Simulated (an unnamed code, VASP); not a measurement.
# TiO2 in VASP and in the unnamed code

The input INCAR:

```
SYSTEM = TiO2
ALGO = Normal
EDIFF = 1E-6
ENCUT = 600
GGA = PE
GGA_COMPAT = .False.
ISIF = 2
ISMEAR = 0
LASPH = .True.
LCHARG = .False.
LDAU = .True.
LDAUJ = 0 0
LDAUL = 2 -1
LDAUPRINT = 1
LDAUTYPE = 2
LDAUU = 4 0
LMAXMIX = 4
LREAL = .False.
LWAVE = .False.
NBANDS = 33
NELM = 200
PREC = Accurate
SIGMA = 0.05
```

KPOINTS

```
k-points
0
Gamma
  8 8 8
  0 0 0
```

File POSCAR:

```
TiO2
1.0
   -1.7963055501      1.7963055501      5.5205858472
    1.7963055501     -1.7963055501      5.5205858472
    1.7963055501      1.7963055501     -5.5205858472
Ti O
2 4
Direct
    0.0000000000      0.0000000000      0.0000000000
    0.7500000000      0.2500000000      0.5000000000
    0.2052682436      0.2052682436      0.0000000000
    0.9552682436      0.4552682436      0.5000000000
    0.5447317564      0.0447317564      0.5000000000
    0.7947317564      0.7947317564      0.0000000000
```

Input for the unnamed code:

```yaml
crystal:
  lattice:
    - [-1.7963055501, 1.7963055501, 5.5205858472]
    - [1.7963055501, -1.7963055501, 5.5205858472]
    - [1.7963055501, 1.7963055501, -5.5205858472]
  atoms:
    - { symbol: Ti, position: [0.0, 0.0, 0.0] }
    - { symbol: Ti, position: [0.75, 0.25, 0.5] }
    - { symbol: O, position: [0.2052682436, 0.2052682436, 0.0] }
    - { symbol: O, position: [0.9552682436, 0.4552682436, 0.5] }
    - { symbol: O, position: [0.5447317564, 0.0447317564, 0.5] }
    - { symbol: O, position: [0.7947317564, 0.7947317564, 0.0] }
basis:
  ecutwfc: 520.0
kpoints:
  mp_grid: { grid: [8, 8, 8] }
hamiltonian:
  xc: pbe
  hubbard: { sites: [{ species: Ti, l: d, u_eff: 4.0 }] }
scf:
  occupations: { method: gaussian, width: 0.05 }
output:
  forces: true
  stress: true
  eigenvalues: true
```

Alike in both runs: task single point; functional PBE; k mesh 8 × 8 × 8; occupations gaussian, width 0.05 eV; no spin polarisation; Hubbard terms Ti d U = 4.0 eV.

```csv
,VASP,unnamed code
version,VASP 6.6.1,unnamed code
potentials or method,"VASP PAW PBE potentials, release 64 (Ti_sv, O)","scalar-relativistic, plane waves, PAW"
plane-wave cutoff (eV),600,520
valence electrons in the cell,48,48
```

VASP gave:

```
gap on the k mesh at the Fermi level (eV)                     : 2.92
least direct gap on the mesh (eV)                             : 3.06
pressure (GPa)                                                : 12.2
traceless stress, the component that is largest in VASP (GPa) : -21.64
rms of the force components (eV/Å)                            : 0.667
```

**Question.** Which values does the unnamed code return?

**Answer.** gap on the k mesh at the Fermi level (eV): 2.79; least direct gap on the mesh (eV): 3.04; pressure (GPa): 7.6; traceless stress, the component that is largest in VASP (GPa): -18.14; rms of the force components (eV/Å): 0.629.

The programs project onto different local orbitals, so the same U acts differently, and such runs can settle in different states. Atom by atom the forces differ by 0.038 eV/Å (rms over components).

Run times:

|  | VASP | unnamed code |
| --- | --- | --- |
| wall time | not given | 18 s |
| run on | 1 core | 2 threads |
| processor | virtual AMD Turin | Intel Xeon at 2.5 GHz (Skylake/Cascade Lake) |
| launch command | `mpirun -np 1 vasp_std > vasp.out` | `dft run input.yaml --threads 2 --pin off --max-ram 4096MiB --backend cpu --events-out ev --progress --plain --runs-dir out` |

Each time is that of a single run on a shared host, so it is rough. A run may also have computed things that aren't shown. The unnamed code was a development build. These times show the scale of the cost.
